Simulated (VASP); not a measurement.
# CrCo2 (P4/nmm) in VASP: notebook

CrCo2 is run at these levels: PBE; tasks: single point.

Everything below comes from runs of VASP 6.6.1. Logs are shortened: lines on timing, memory, paths and dates and some standing lists are left out, and cuts for length are marked.

## Step 1: The cell of the first run

The structure is tetragonal, space group P4/nmm (No. 129). Conventional cell: a = 3.465 Å, b = 3.465 Å, c = 5.626 Å, α = 90.00°, β = 90.00°, γ = 90.00°. Cr (site symmetry 4mm) has 9 Co at 2.13 to 2.52 Å within 2.8 Å. Co (site symmetry -4m2) has 8 Co at 2.40 to 2.45 Å and 4 Cr at 2.52 Å within 3.2 Å. Within 2.8 Å of Co (site symmetry 4mm) lie 5 Cr at 2.13 to 2.46 Å and 4 Co at 2.40 Å.

## Step 2: Single point, PBE

Input file INCAR:

```
ALGO = Fast ; EDIFF = 1E-7
ENCUT = 520 ; GGA = PE
ISIF = 2 ; ISMEAR = 0
LASPH = T ; LCHARG = F
LREAL = F ; LWAVE = F
NBANDS = 39 ; NELM = 80
PREC = Accurate ; SIGMA = 0.1
```

Input file KPOINTS:

```
k-points
0
Gamma
  12 12 8
```

Input file POSCAR:

```
CrCo2
1.0
    3.4653435973      0.0000000000      0.0000000000
    0.0000000000      3.4653435973      0.0000000000
    0.0000000000      0.0000000000      5.6260622423
Cr Co
2 4
Direct
    0.0000000000      0.5000000000      0.6744472362
    0.5000000000      0.0000000000      0.3255527638
    0.0000000000      0.0000000000      0.0000000000
    0.5000000000      0.5000000000      0.0000000000
    0.0000000000      0.5000000000      0.2959280829
    0.5000000000      0.0000000000      0.7040719171
```

Potentials or basis: VASP PAW PBE potentials, release 64 (Cr_pv, Co).

Launch:

```console
> cat potpaw_PBE.64/Cr_pv/POTCAR potpaw_PBE.64/Co/POTCAR > POTCAR
> mpirun -np 1 vasp_std > vasp.out
```

OUTCAR:

```text
EDIFF = 1E-7
   ENCUT = 520
   GGA = PE
   ISIF = 2
   ISMEAR = 0
   LASPH = T
   LREAL = F
   NELM = 80
   PREC = Accurate

 ion  position               nearest neighbor table
   1  0.000  0.500  0.674-   5 2.13   6 2.46   6 2.46   6 2.46   6 2.46   3 2.52   4 2.52   4 2.52
                             3 2.52   2 3.14   2 3.14   2 3.14   2 3.14
   2  0.500  0.000  0.326-   6 2.13   5 2.46   5 2.46   5 2.46   5 2.46   3 2.52   3 2.52   4 2.52
                             4 2.52   1 3.14   1 3.14   1 3.14   1 3.14
   3  0.000  0.000  0.000-   5 2.40   6 2.40   5 2.40   6 2.40   4 2.45   4 2.45   4 2.45   4 2.45
                             2 2.52   1 2.52   2 2.52   1 2.52
   4  0.500  0.500  0.000-   5 2.40   6 2.40   6 2.40   5 2.40   3 2.45   3 2.45   3 2.45   3 2.45
                             1 2.52   2 2.52   2 2.52   1 2.52
   5  0.000  0.500  0.296-   1 2.13   3 2.40   4 2.40   3 2.40   4 2.40   2 2.46   2 2.46   2 2.46
                             2 2.46
   6  0.500  0.000  0.704-   2 2.13   3 2.40   4 2.40   4 2.40   3 2.40   1 2.46   1 2.46   1 2.46
                             1 2.46

  LATTYP: Found a simple tetragonal cell.
 ALAT       =     3.4653435973
 C/A-ratio  =     1.6235221946

  Lattice vectors:

 A1 = (   3.4653435973,   0.0000000000,   0.0000000000)
 A2 = (   0.0000000000,   3.4653435973,   0.0000000000)
 A3 = (   0.0000000000,   0.0000000000,   5.6260622423)

Analysis of symmetry for initial positions (statically):
=====================================================================
 Subroutine PRICEL returns:
 Original cell was already a primitive cell.

 Routine SETGRP: Setting up the symmetry group for a
 simple tetragonal supercell.

 Subroutine GETGRP returns: Found 16 space group operations
 (whereof  8 operations were pure point group operations)
 out of a pool of 16 trial point group operations.

The static configuration has the point symmetry D_2d.
 The point group associated with its full space group is D_4h.

Analysis of symmetry for dynamics (positions and initial velocities):
=====================================================================
 Subroutine PRICEL returns:
 Original cell was already a primitive cell.

 Routine SETGRP: Setting up the symmetry group for a
 simple tetragonal supercell.

 Subroutine GETGRP returns: Found 16 space group operations
 (whereof  8 operations were pure point group operations)
 out of a pool of 16 trial point group operations.

The dynamic configuration has the point symmetry D_2d.
 The point group associated with its full space group is D_4h.

 Subroutine INISYM returns: Found 16 space group operations
 (whereof  8 operations are pure point group operations),
 and found     1 'primitive' translations

----------------------------------------------------------------------------------------

                                     Primitive cell

  volume of cell :      67.5612

  direct lattice vectors                    reciprocal lattice vectors
     3.465343597  0.000000000  0.000000000     0.288571673  0.000000000  0.000000000
     0.000000000  3.465343597  0.000000000     0.000000000  0.288571673  0.000000000
     0.000000000  0.000000000  5.626062242     0.000000000  0.000000000  0.177744212

  length of vectors
     3.465343597  3.465343597  5.626062242     0.288571673  0.288571673  0.177744212

  position of ions in fractional coordinates (direct lattice)
     0.000000000  0.500000000  0.674447236
     0.500000000  0.000000000  0.325552764
     0.000000000  0.000000000  0.000000000
     0.500000000  0.500000000  0.000000000
     0.000000000  0.500000000  0.295928083
     0.500000000  0.000000000  0.704071917

  ion indices of the primitive-cell ions
   primitive index   ion index
                 1           1
                 2           2
                 3           3
                 4           4
                 5           5
                 6           6

----------------------------------------------------------------------------------------

 KPOINTS: k-points

Automatic generation of k-mesh.
 Grid dimensions read from file:
 generate k-points for:   12   12    8

 Generating k-lattice:

  Cartesian coordinates                     Fractional coordinates (reciprocal lattice)
     0.024047639  0.000000000  0.000000000     0.083333333  0.000000000  0.000000000
     0.000000000  0.024047639  0.000000000     0.000000000  0.083333333  0.000000000
     0.000000000  0.000000000  0.022218027     0.000000000  0.000000000  0.125000000

  Length of vectors
     0.024047639  0.024047639  0.022218027

  Shift w.r.t. Gamma in fractional coordinates (k-lattice)
     0.000000000  0.000000000  0.000000000

 Subroutine IBZKPT returns following result:
 ===========================================

 Found    140 irreducible k-points:

 Following reciprocal coordinates:
            Coordinates               Weight
  0.000000  0.000000  0.000000      1.000000
  0.083333  0.000000  0.000000      4.000000
  0.166667  0.000000  0.000000      4.000000
  0.250000  0.000000  0.000000      4.000000
  0.333333  0.000000  0.000000      4.000000
  0.416667  0.000000  0.000000      4.000000
[... 16 lines left out ...]
  0.333333  0.333333  0.000000      4.000000
  0.416667  0.333333  0.000000      8.000000
 [... further k-points ...]
   k-points           NKPTS =    140   k-points in BZ     NKDIM =    140   number of bands    NBANDS=     39
   number of dos      NEDOS =    301   number of ions     NIONS =      6
   total plane-waves  NPLWV =  32928
   dimension x,y,z NGX =    28 NGY =   28 NGZ =   42
   dimension x,y,z NGXF=    56 NGYF=   56 NGZF=   84
   ions per type =               2   4
   NGX,Y,Z   is equivalent  to a cutoff of  13.43, 13.43, 12.41 a.u.
   NGXF,Y,Z  is equivalent  to a cutoff of  26.87, 26.87, 24.82 a.u.
 SYSTEM =  unknown system
   PREC   = accura    normal or accurate (medium, high low for compatibility)
   ISTART =      0    job   : 0-new  1-cont  2-samecut
   ICHARG =      2    charge: 1-file 2-atom 10-const
   ISPIN  =      1    spin polarized calculation?
   LNONCOLLINEAR =      F non collinear calculations
   LSORBIT =      F    spin-orbit coupling
   LASPH  =      T    aspherical Exc in radial PAW
   ENCUT  =  520.0 eV  38.22 Ry    6.18 a.u.   6.44  6.44 10.46*2*pi/ulx,y,z
   NELM   =     80;   NELMIN=  2; NELMDL= -5     # of ELM steps
   EDIFF  = 0.1E-06   stopping-criterion for ELM
   LREAL  =      F    real-space projection
   EDIFFG = 0.1E-05   stopping-criterion for IOM
   NSW    =      0    number of steps for IOM
   IBRION =     -1    ionic relax: 0-MD 1-quasi-New 2-CG
   NFREE  =      0    steps in history (QN), initial steepest desc. (CG)
   ISIF   =      2    stress and relaxation
   ISYM   =      2    0-nonsym 1-usesym 2-fastsym
   POTIM  = 0.5000    time-step for ionic-motion
   TEBEG  =    0.0;   TEEND  =   0.0 temperature during run
   PSTRESS=    0.0 pullay stress
   NELECT =      60.0000    total number of electrons
   NUPDOWN=      -1.0000    fix difference up-down
   EMIN   =  10.00;   EMAX   =-10.00  energy-range for DOS
   EFERMI =   0.00;   METHOD = LEGACY
   ISMEAR =     0;   SIGMA  =   0.10  broadening in eV -4-tet -1-fermi 0-gaus
   EFERMI_NEDOS =   21; number of points for ismear=-14 and -15
   IALGO  =     68    algorithm
   IMIX   =      4    mixing-type and parameters
     AMIX     =   0.40;   BMIX     =  1.00
     AMIX_MAG =   1.60;   BMIX_MAG =  1.00
  volume/ion in A,a.u.               =      11.26        75.99
  Fermi-wavevector in a.u.,A,eV,Ry     =   1.573595  2.973663 33.690748  2.476200
  Thomas-Fermi vector in A             =   2.674856
   LORBIT       =      0    0 simple, 1 ext, 2 COOP (PROOUT), +10 PAW based schemes
   GGA     = PE    functional components
   LHFCALC =     F    Hartree Fock is set to
   AEXX    =    0.0000 exact exchange contribution
   IVDW    =     0    specifies the selected vdW correction
   LEPSILON=     F    determine dielectric tensor
   LRPA    =     F    only Hartree local field effects (RPA)
 non-spin polarized calculation
 RMM-DIIS sequential band-by-band and
 Gauss-broadening in eV      SIGMA  =   0.10
  energy-cutoff  :      520.00
  volume of cell :       67.56
 maximum number of plane-waves:      1838
 NGX is ok and might be reduce to    28
   NGX = 13   NGY = 13   NGZ = 21

 number of electron      59.9999984 magnetization

 Free energy of the ion-electron system (eV)
  ---------------------------------------------------
  ext. energy  EPLUGINS =         0.00000000
  ---------------------------------------------------
  free energy    TOTEN  =       -45.26221462 eV

  energy without entropy =      -45.20954563  energy(sigma->0) =      -45.23588012

 E-fermi :  10.2303     XC(G=0): -13.3556

 val. band max:       10.2285552605   @ k =   0.4167   0.0833   0.5000
 cond. band min:      10.2304677194   @ k =   0.3333   0.3333   0.0000
 fundamental gap:      0.0019124589
 Fermi energy:        10.2303166190

 k-point     1 :       0.0000    0.0000    0.0000
  band No.  band energies     occupation
      1     -32.9985      2.00000
      2     -32.9985      2.00000
      3     -32.9965      2.00000
      4     -32.9716      2.00000
      5     -32.9716      2.00000
      6     -32.9570      2.00000
[... 31 lines left out ...]
     38      13.7944      0.00000
     39      13.8003      0.00000

 k-point     2 :       0.0833    0.0000    0.0000
  band No.  band energies     occupation
      1     -33.0001      2.00000
      2     -32.9981      2.00000
      3     -32.9969      2.00000
      4     -32.9723      2.00000
      5     -32.9721      2.00000
      6     -32.9569      2.00000
[... 31 lines left out ...]
     38      11.7033      0.00000
     39      13.3940      0.00000

 k-point     3 :       0.1667    0.0000    0.0000
  band No.  band energies     occupation
      1     -33.0043      2.00000
      2     -32.9985      2.00000
      3     -32.9970      2.00000
      4     -32.9737      2.00000
      5     -32.9737      2.00000
      6     -32.9569      2.00000
[... 31 lines left out ...]
     38      11.6449      0.00000
     39      12.4344      0.00000

 k-point     4 :       0.2500    0.0000    0.0000
  band No.  band energies     occupation
      1     -33.0095      2.00000
      2     -33.0023      2.00000
      3     -32.9952      2.00000
      4     -32.9762      2.00000
      5     -32.9737      2.00000
      6     -32.9575      2.00000
[... 31 lines left out ...]
     38      11.5601      0.00000
     39      11.7418      0.00000
[... 754 lines left out ...]
     38      11.4219      0.00000
     39      13.2652      0.00000

 k-point    23 :       0.3333    0.3333    0.0000
  band No.  band energies     occupation
      1     -33.0152      2.00000
      2     -33.0150      2.00000
      3     -32.9947      2.00000
      4     -32.9798      2.00000
      5     -32.9750      2.00000
      6     -32.9634      2.00000
[... 31 lines left out ...]
     38      12.3791      0.00000
     39      12.8973      0.00000

 k-point    24 :       0.4167    0.3333    0.0000
  band No.  band energies     occupation
      1     -33.0175      2.00000
      2     -33.0175      2.00000
      3     -32.9909      2.00000
      4     -32.9824      2.00000
      5     -32.9730      2.00000
      6     -32.9664      2.00000
[... 31 lines left out ...]
     38      12.6303      0.00000
     39      12.9223      0.00000

 [... further k-points ...]

------------------------ aborting loop because EDIFF is reached ----------------------------------------

  FORCE on cell =-STRESS in cart. coord.  units (eV):
  Direction    XX          YY          ZZ          XY          YZ          ZX
  --------------------------------------------------------------------------------------
  -------------------------------------------------------------------------------------
  Total       -0.3494023     -0.3494023     -0.1834734      0.0000000      0.0000000      0.0000000
  in kB       -8.2858917     -8.2858917     -4.3509743      0.0000000      0.0000000      0.0000000
  external PRESSURE =      -6.9742525 kB  Pullay stress =       0.0000000 kB

 VOLUME and BASIS-vectors are now :
 -----------------------------------------------------------------------------
  energy-cutoff  :      520.00
  volume of cell :       67.56
      direct lattice vectors                 reciprocal lattice vectors
     3.465343597  0.000000000  0.000000000     0.288571673  0.000000000  0.000000000
     0.000000000  3.465343597  0.000000000     0.000000000  0.288571673  0.000000000
     0.000000000  0.000000000  5.626062242     0.000000000  0.000000000  0.177744212

 POSITION                                       TOTAL-FORCE (eV/Angst)
 -----------------------------------------------------------------------------------
      0.00000      1.73267      3.79448         0.000000      0.000000      0.045954
      1.73267      0.00000      1.83158        -0.000000      0.000000     -0.045954
      0.00000      0.00000      0.00000         0.000000      0.000000     -0.000000
      1.73267      1.73267      0.00000        -0.000000     -0.000000     -0.000000
      0.00000      1.73267      1.66491         0.000000      0.000000     -0.021536
      1.73267      0.00000      3.96115        -0.000000      0.000000      0.021536
 -----------------------------------------------------------------------------------
    total drift:                                0.000000      0.000000      0.000000

  FREE ENERGIE OF THE ION-ELECTRON SYSTEM (eV)
  ---------------------------------------------------
  free  energy   TOTEN  =       -45.2622146181 eV

  energy  without entropy=      -45.2095456284  energy(sigma->0) =      -45.23588012
```

It took 4.7 min on 1 thread of Intel Xeon 6975P-C (Granite Rapids), shared host; peak memory 0.39 GiB.

Results:

* Free energy: -45.2622 eV
* Pressure: -0.7 GPa
* Largest force: 0.046 eV/Å
* Band gap on the k mesh: zero (bands 30 and 31 overlap by 1.05 eV)

Forces on the atoms (eV/Å):
```
Cr   0.000  0.000  0.046
Cr   0.000  0.000 -0.046
Co   0.000  0.000  0.000
Co   0.000  0.000  0.000
Co   0.000  0.000 -0.022
Co   0.000  0.000  0.022
```

Stress tensor (GPa, compression positive):
```
-0.83  0.00  0.00
 0.00 -0.83  0.00
 0.00  0.00 -0.44
```

Levels at points of the mesh, in eV from the Fermi level:
```
           k point  band 27  band 28  band 29  band 30  band 31  band 32  band 33  band 34
(0.00, 0.00, 0.00)    -0.10     0.01     0.55     0.71     0.82     0.93     1.26     1.26
(0.50, 0.00, 0.00)    -0.89    -0.89    -0.39    -0.39     0.07     0.07     0.21     0.21
(0.50, 0.50, 0.00)    -0.43    -0.43     0.03     0.03     0.71     0.71     0.79     0.79
(0.00, 0.00, 0.50)    -0.10     0.13     0.31     0.31     0.65     0.65     0.71     0.92
(0.50, 0.00, 0.50)    -0.68    -0.68    -0.03    -0.03     0.15     0.15     0.23     0.23
(0.50, 0.50, 0.50)    -0.89    -0.89    -0.36    -0.36    -0.25    -0.25     0.68     0.68
```

Caveat: the run has no spin polarisation.

## Step 3: Single point, PBE, collinear spin, ferromagnetic start

This run uses another cell than the first one, of 9.80 Å³/atom.

Input file INCAR:

```
SYSTEM = CrCo2
ALGO     = Normal         ! electronic algorithm
EDIFF    = 1E-7           ! SCF threshold, eV
ENCUT    = 520            ! plane-wave cutoff, eV
GGA      = PE             ! functional
ISIF     = 2              ! what is computed and relaxed
ISMEAR   = 0              ! smearing method
ISPIN    = 2              ! spin polarisation
LASPH    = .True.         ! aspherical terms in the spheres
LCHARG   = .False.        ! write CHGCAR
LMAXMIX  = 4              ! l up to which the mixer works
LORBIT   = 11             ! projections on sites
LREAL    = .False.        ! projectors in reciprocal space
LWAVE    = .False.        ! write WAVECAR
MAGMOM   = 3 3 3 3 3 3    ! initial moments
NBANDS   = 43             ! bands
NELM     = 150            ! most SCF steps
PREC     = Accurate       ! precision mode
SIGMA    = 0.1            ! smearing width, eV
```

Input file KPOINTS:

```
k-points
0
Gamma
  6 6 4
  0 0 0
```

Input file POSCAR:

```
CrCo2
1.0
    3.3778511849      0.0000000000      0.0000000000
    0.0000000000      3.3778511849      0.0000000000
    0.0000000000      0.0000000000      5.1539307533
Cr Co
2 4
Direct
    0.0000000000      0.5000000000      0.7000000000
    0.5000000000      0.0000000000      0.3000000000
    0.0000000000      0.0000000000      0.0000000000
    0.5000000000      0.5000000000      0.0000000000
    0.0000000000      0.5000000000      0.2700000000
    0.5000000000      0.0000000000      0.7300000000
```

Potentials or basis: VASP PAW PBE potentials, release 64 (Cr_pv, Co).

Launch:

```console
> cat potpaw_PBE.64/Cr_pv/POTCAR potpaw_PBE.64/Co/POTCAR > POTCAR
> mpirun -np 1 vasp_std > vasp.out
```

It took 2.7 min on 1 thread of Intel Xeon 6975P-C (Granite Rapids), shared host; peak memory 0.27 GiB.

The run converged. Its results:

```yaml
Free_energy: -43.0334 eV
Pressure: 55.1 GPa
Largest_force: 4.345 eV/Å
Band_gap_on_the_k_mesh: zero (filled and empty bands overlap)
Net_moment: 0.00 μB per cell
Valence_electrons_inside_the_program's_atomic_spheres: Cr 11.16; Co 9.05, 8.82 (each value once)
```

Forces on the atoms (eV/Å):
```
Cr   0.000  0.000 -3.418
Cr   0.000  0.000  3.418
Co   0.000  0.000  0.000
Co   0.000  0.000  0.000
Co   0.000  0.000  4.345
Co   0.000  0.000 -4.345
```

Stress tensor (GPa, compression positive):
```
53.44  0.00  0.00
 0.00 53.44  0.00
 0.00  0.00 58.55
```

Levels at points of the mesh, in eV from the Fermi level:
Spin up:
```tsv
k point	band 28	band 29	band 30	band 31	band 32	band 33
(0.00, 0.00, 0.00)	-0.01	0.24	0.93	1.24	1.47	1.47
(0.50, 0.00, 0.00)	-0.95	-0.34	-0.34	-0.02	-0.02	0.19
(0.50, 0.50, 0.00)	-0.64	0.56	0.56	0.61	0.61	1.23
(0.00, 0.00, 0.50)	0.24	0.31	0.44	0.44	0.59	0.59
(0.50, 0.00, 0.50)	-0.76	-0.10	-0.10	0.20	0.20	0.34
(0.50, 0.50, 0.50)	-0.77	-0.46	-0.46	-0.06	-0.06	0.64
```
Spin down:
```
           k point  band 27  band 28  band 29  band 30  band 31  band 32  band 33  band 34
(0.00, 0.00, 0.00)    -0.02    -0.01     0.24     0.93     1.24     1.47     1.47     1.58
(0.50, 0.00, 0.00)    -0.96    -0.96    -0.34    -0.34    -0.02    -0.02     0.19     0.19
(0.50, 0.50, 0.00)    -0.64    -0.64     0.56     0.56     0.61     0.61     1.23     1.23
(0.00, 0.00, 0.50)     0.07     0.24     0.31     0.44     0.44     0.59     0.59     1.09
(0.50, 0.00, 0.50)    -0.76    -0.76    -0.10    -0.10     0.20     0.20     0.34     0.34
(0.50, 0.50, 0.50)    -0.77    -0.77    -0.46    -0.46    -0.06    -0.06     0.64     0.64
```

Caveat: the cell stands under pressure; forces of over 1 eV/Å act on the atoms, so gaps and moduli don't describe the material at rest.
